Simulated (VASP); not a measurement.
# ScGa2N3 (P-62m) in VASP: relaxation of cell and atoms with PBE

Aim: the relaxation of cell and atoms of ScGa2N3 with PBE.

Program: VASP 6.6.1. These are calculated values, not measurements. Logs are shortened: lines on timing, memory, paths and dates and some standing lists are left out, and cuts for length are marked.

## Step 1: The cell of the first run

It takes space group P-62m (No. 189, hexagonal). The conventional cell has a = 4.883 Å, b = 4.883 Å, c = 4.845 Å, α = 90.00°, β = 90.00°, γ = 120.00°. Within 2.7 Å of Sc (site symmetry -62m) lie 3 N at 2.03 Å. Ga (site symmetry -6) has 3 N at 1.47 Å within 2.0 Å. N (site symmetry m2m) has 2 Ga at 1.47 Å and 1 Sc at 2.03 Å within 2.1 Å.

The cell was generated, and may not be a known phase.

## Step 2: Relaxation of cell and atoms, PBE

INCAR

```
SYSTEM = ScGa2N3
PREC = Accurate
ENCUT = 600
EDIFF = 1E-7
ISMEAR = 0
SIGMA = 0.15
LREAL = .False.
LASPH = .True.
NELM = 120
ALGO = Normal
ISIF = 3
LWAVE = .False.
LCHARG = .False.
GGA = PE
IBRION = 2
NSW = 36
EDIFFG = -0.08
GGA_COMPAT = .False.
NELMIN = 4
```

KPOINTS

```
regular mesh
0
Gamma
  3 3 3
  0 0 0
```

POSCAR

```
ScGa2N3
1.0
    4.8829049600      0.0000000000      0.0000000000
   -2.4414524800      4.2287197400      0.0000000000
    0.0000000000      0.0000000000      4.8449405300
Sc Ga N
1 2 3
Direct
    0.0000000000      0.0000000000      0.5000000000
    0.3333333300      0.6666666700      0.5000000000
    0.6666666700      0.3333333300      0.5000000000
    0.5847641500      0.0000000000      0.5000000000
    0.0000000000      0.5847641500      0.5000000000
    0.4152358500      0.4152358500      0.5000000000
```

Potentials or basis: VASP PAW PBE potentials, release 64 (Sc_sv, Ga_d, N).

Run with:

```console
> cat potpaw_PBE.64/Sc_sv/POTCAR potpaw_PBE.64/Ga_d/POTCAR potpaw_PBE.64/N/POTCAR > POTCAR
> mpirun -np 1 vasp_std > vasp.out
```

OUTCAR:

```text
SYSTEM = ScGa2N3
   PREC = Accurate
   ENCUT = 600
   EDIFF = 1E-7
   ISMEAR = 0
   LREAL = .False.
   LASPH = .True.
   NELM = 120
   ISIF = 3
   GGA = PE
   IBRION = 2
   NSW = 36
   EDIFFG = -0.08
   NELMIN = 4

 ion  position               nearest neighbor table
   1  0.000  0.000  0.500-   4 2.03   5 2.03   6 2.03   3 2.82   2 2.82   3 2.82   2 2.82   3 2.82
                             2 2.82
   2  0.333  0.667  0.500-   5 1.47   4 1.47   6 1.47   1 2.82   3 2.82   3 2.82   1 2.82   1 2.82
                             3 2.82
   3  0.667  0.333  0.500-   4 1.47   5 1.47   6 1.47   1 2.82   2 2.82   2 2.82   1 2.82   1 2.82
                             2 2.82
   4  0.585  0.000  0.500-   3 1.47   2 1.47   1 2.03
   5  0.000  0.585  0.500-   2 1.47   3 1.47   1 2.03
   6  0.415  0.415  0.500-   3 1.47   2 1.47   1 2.03

  LATTYP: Found a hexagonal cell.
 ALAT       =     4.8829049600
 C/A-ratio  =     0.9922250320

  Lattice vectors:

 A1 = (   4.8829049600,   0.0000000000,   0.0000000000)
 A2 = (  -2.4414524800,   4.2287197400,   0.0000000000)
 A3 = (   0.0000000000,   0.0000000000,   4.8449405300)

Analysis of symmetry for initial positions (statically):
=====================================================================
 Subroutine PRICEL returns:
 Original cell was already a primitive cell.

 Routine SETGRP: Setting up the symmetry group for a
 hexagonal supercell.

 Subroutine GETGRP returns: Found 12 space group operations
 (whereof 12 operations were pure point group operations)
 out of a pool of 24 trial point group operations.

The static configuration has the point symmetry D_3h.

Analysis of symmetry for dynamics (positions and initial velocities):
=====================================================================
 Subroutine PRICEL returns:
 Original cell was already a primitive cell.

 Routine SETGRP: Setting up the symmetry group for a
 hexagonal supercell.

 Subroutine GETGRP returns: Found 12 space group operations
 (whereof 12 operations were pure point group operations)
 out of a pool of 24 trial point group operations.

The dynamic configuration has the point symmetry D_3h.

 Subroutine INISYM returns: Found 12 space group operations
 (whereof 12 operations are pure point group operations),
 and found     1 'primitive' translations

----------------------------------------------------------------------------------------

                                     Primitive cell

  volume of cell :     100.0404

  direct lattice vectors                    reciprocal lattice vectors
     4.882904960  0.000000000  0.000000000     0.204796122  0.118239096  0.000000000
    -2.441452480  4.228719740  0.000000000     0.000000000  0.236478192  0.000000000
     0.000000000  0.000000000  4.844940530     0.000000000  0.000000000  0.206400882

  length of vectors
     4.882904960  4.882904960  4.844940530     0.236478192  0.236478192  0.206400882

  position of ions in fractional coordinates (direct lattice)
     0.000000000  0.000000000  0.500000000
     0.333333330  0.666666670  0.500000000
     0.666666670  0.333333330  0.500000000
     0.584764150  0.000000000  0.500000000
     0.000000000  0.584764150  0.500000000
     0.415235850  0.415235850  0.500000000

  ion indices of the primitive-cell ions
   primitive index   ion index
                 1           1
                 2           2
                 3           3
                 4           4
                 5           5
                 6           6

----------------------------------------------------------------------------------------

 KPOINTS: regular mesh

Automatic generation of k-mesh.
 Grid dimensions read from file:
 generate k-points for:    3    3    3

 Generating k-lattice:

  Cartesian coordinates                     Fractional coordinates (reciprocal lattice)
     0.068265374  0.039413032  0.000000000     0.333333333  0.000000000  0.000000000
     0.000000000  0.078826064  0.000000000     0.000000000  0.333333333  0.000000000
     0.000000000  0.000000000  0.068800294     0.000000000  0.000000000  0.333333333

  Length of vectors
     0.078826064  0.078826064  0.068800294

  Shift w.r.t. Gamma in fractional coordinates (k-lattice)
     0.000000000  0.000000000  0.000000000

 Subroutine IBZKPT returns following result:
 ===========================================

 Found      6 irreducible k-points:

 Following reciprocal coordinates:
            Coordinates               Weight
  0.000000  0.000000  0.000000      1.000000
  0.333333 -0.000000  0.000000      6.000000
  0.333333  0.333333  0.000000      2.000000
  0.000000  0.000000  0.333333      2.000000
  0.333333 -0.000000  0.333333     12.000000
  0.333333  0.333333  0.333333      4.000000
   k-points           NKPTS =      6   k-points in BZ     NKDIM =      6   number of bands    NBANDS=     31
   number of dos      NEDOS =    301   number of ions     NIONS =      6
   total plane-waves  NPLWV =  64000
   dimension x,y,z NGX =    40 NGY =   40 NGZ =   40
   dimension x,y,z NGXF=    80 NGYF=   80 NGZF=   80
   ions per type =               1   2   3
   NGX,Y,Z   is equivalent  to a cutoff of  13.62, 13.62, 13.73 a.u.
   NGXF,Y,Z  is equivalent  to a cutoff of  27.24, 27.24, 27.45 a.u.
 SYSTEM =  ScGa2N3
   PREC   = accura    normal or accurate (medium, high low for compatibility)
   ISTART =      0    job   : 0-new  1-cont  2-samecut
   ICHARG =      2    charge: 1-file 2-atom 10-const
   ISPIN  =      1    spin polarized calculation?
   LNONCOLLINEAR =      F non collinear calculations
   LSORBIT =      F    spin-orbit coupling
   LASPH  =      T    aspherical Exc in radial PAW
   ENCUT  =  600.0 eV  44.10 Ry    6.64 a.u.   9.75  9.75  9.68*2*pi/ulx,y,z
   NELM   =    120;   NELMIN=  4; NELMDL= -5     # of ELM steps
   EDIFF  = 0.1E-06   stopping-criterion for ELM
   LREAL  =      F    real-space projection
   EDIFFG = -.8E-01   stopping-criterion for IOM
   NSW    =     36    number of steps for IOM
   IBRION =      2    ionic relax: 0-MD 1-quasi-New 2-CG
   NFREE  =      1    steps in history (QN), initial steepest desc. (CG)
   ISIF   =      3    stress and relaxation
   ISYM   =      2    0-nonsym 1-usesym 2-fastsym
   POTIM  = 0.5000    time-step for ionic-motion
   TEBEG  =    0.0;   TEEND  =   0.0 temperature during run
   PSTRESS=    0.0 pullay stress
   NELECT =      52.0000    total number of electrons
   NUPDOWN=      -1.0000    fix difference up-down
   EMIN   =  10.00;   EMAX   =-10.00  energy-range for DOS
   EFERMI =   0.00;   METHOD = LEGACY
   ISMEAR =     0;   SIGMA  =   0.15  broadening in eV -4-tet -1-fermi 0-gaus
   EFERMI_NEDOS =   21; number of points for ismear=-14 and -15
   IALGO  =     38    algorithm
   IMIX   =      4    mixing-type and parameters
     AMIX     =   0.40;   BMIX     =  1.00
     AMIX_MAG =   1.60;   BMIX_MAG =  1.00
  volume/ion in A,a.u.               =      16.67       112.52
  Fermi-wavevector in a.u.,A,eV,Ry     =   1.316287  2.487423 23.573626  1.732613
  Thomas-Fermi vector in A             =   2.446410
   LORBIT       =      0    0 simple, 1 ext, 2 COOP (PROOUT), +10 PAW based schemes
   GGA     = PE    functional components
   LHFCALC =     F    Hartree Fock is set to
   AEXX    =    0.0000 exact exchange contribution
   IVDW    =     0    specifies the selected vdW correction
   LEPSILON=     F    determine dielectric tensor
   LRPA    =     F    only Hartree local field effects (RPA)
 conjugate gradient relaxation of ions
 non-spin polarized calculation
 Gauss-broadening in eV      SIGMA  =   0.15
  energy-cutoff  :      600.00
  volume of cell :      100.04
 maximum number of plane-waves:      3379
 NGX is ok and might be reduce to    40

--------------------------------------- Ionic step        1  -------------------------------------------

 number of electron      52.0000003 magnetization

 Free energy of the ion-electron system (eV)
  ---------------------------------------------------
  ext. energy  EPLUGINS =         0.00000000
  ---------------------------------------------------
  free energy    TOTEN  =       -19.89649791 eV

  energy without entropy =      -19.87898160  energy(sigma->0) =      -19.88773975

------------------------ aborting loop because EDIFF is reached ----------------------------------------

  FORCE on cell =-STRESS in cart. coord.  units (eV):
  Direction    XX          YY          ZZ          XY          YZ          ZX
  --------------------------------------------------------------------------------------
  -------------------------------------------------------------------------------------
  Total      103.6535828    103.6535828     -0.1208792      0.0000000      0.0000000      0.0000000
  in kB     1660.0427619   1660.0427622     -1.9359154      0.0000000      0.0000000      0.0000000
  external PRESSURE =    1106.0498696 kB  Pullay stress =       0.0000000 kB
[... 65 lines left out ...]
  energy  without entropy=      -10.1429223309  energy(sigma->0) =      -10.22731094

--------------------------------------- Ionic step        3  -------------------------------------------

 number of electron      52.0000024 magnetization

 E-fermi :  -0.4149     XC(G=0):  -6.9304

 val. band max:       -0.7749077688   @ k =   0.3333   0.3333   0.0000
 cond. band min:      -0.0772799306   @ k =   0.0000   0.0000   0.0000
 fundamental gap:      0.6976278383
 Fermi energy:        -0.4149351114

 k-point     1 :       0.0000    0.0000    0.0000
  band No.  band energies     occupation
      1     -49.7693      2.00000
      2     -28.6175      2.00000
      3     -28.2894      2.00000
      4     -28.2894      2.00000
      5     -15.0209      2.00000
      6     -14.8518      2.00000
[... 390 lines left out ...]
  energy  without entropy=      -39.2727181692  energy(sigma->0) =      -39.27271817

--------------------------------------- Ionic step        8  -------------------------------------------

 number of electron      52.0000020 magnetization

 Free energy of the ion-electron system (eV)
  ---------------------------------------------------
  ext. energy  EPLUGINS =         0.00000000
  ---------------------------------------------------
  free energy    TOTEN  =       -39.27330952 eV

  energy without entropy =      -39.27330952  energy(sigma->0) =      -39.27330952

 E-fermi :   0.8323     XC(G=0):  -7.5874

 val. band max:        0.0208715732   @ k =   0.3333   0.3333   0.0000
 cond. band min:       1.7548641873   @ k =   0.0000   0.0000   0.0000
 fundamental gap:      1.7339926141
 Fermi energy:         0.8323113050

 k-point     1 :       0.0000    0.0000    0.0000
  band No.  band energies     occupation
      1     -47.6666      2.00000
      2     -26.5850      2.00000
      3     -26.3178      2.00000
      4     -26.3178      2.00000
      5     -14.4308      2.00000
      6     -13.8962      2.00000
[... 226 lines left out ...]
  FREE ENERGIE OF THE ION-ELECTRON SYSTEM (eV)
  ---------------------------------------------------
  free  energy   TOTEN  =       -39.2733095192 eV

  energy  without entropy=      -39.2733095192  energy(sigma->0) =      -39.27330952

 reached required accuracy - stopping structural energy minimisation
```

Run time: 6.7 min. Hardware: 1 thread of Intel Xeon 8481C, shared host; peak memory 0.26 GiB.

Results:

```yaml
Free_energy: -39.2733 eV
Relaxed_volume: 22.98 Å³/atom
Relaxed_cell: a = 5.733 Å, b = 5.733 Å, c = 4.844 Å, α = 90.00°, β = 90.00°, γ = 120.00°
Space_group_after_relaxing_to_0.1_Å: P-62m (No. 189)
Pressure_after_relaxing: 0.3 GPa
Largest_force_after_relaxing: 0.026 eV/Å
Band_gap_on_the_k_mesh: 1.73 eV (least direct gap 1.97 eV)
```

Forces in eV/Å, atoms in the order of the input:
```
Sc   0.000  0.000  0.000
Ga   0.000  0.000  0.000
Ga   0.000  0.000  0.000
N    0.026  0.000  0.000
N   -0.013  0.023  0.000
N   -0.013 -0.023  0.000
```

Stress tensor (GPa, compression positive):
```
0.46 0.00 0.00
0.00 0.46 0.00
0.00 0.00 0.14
```

Final structure:
```xyz
6
Lattice="5.7335 0.0000 0.0000 -2.8667 4.9653 0.0000 0.0000 0.0000 4.8440" Properties=species:S:1:pos:R:3 pbc="T T T"
Sc    0.0000    0.0000    2.4220
Ga    0.0000    3.3102    2.4220
Ga    2.8667    1.6551    2.4220
N     3.7247    0.0000    2.4220
N    -1.8623    3.2256    2.4220
N     1.0044    1.7397    2.4220
```

Caveat: the k points lie up to 0.43 Å⁻¹ apart in the final cell; the volume moved by over 15 % at a fixed basis, so the end points are rough. A k mesh can miss the band edges.
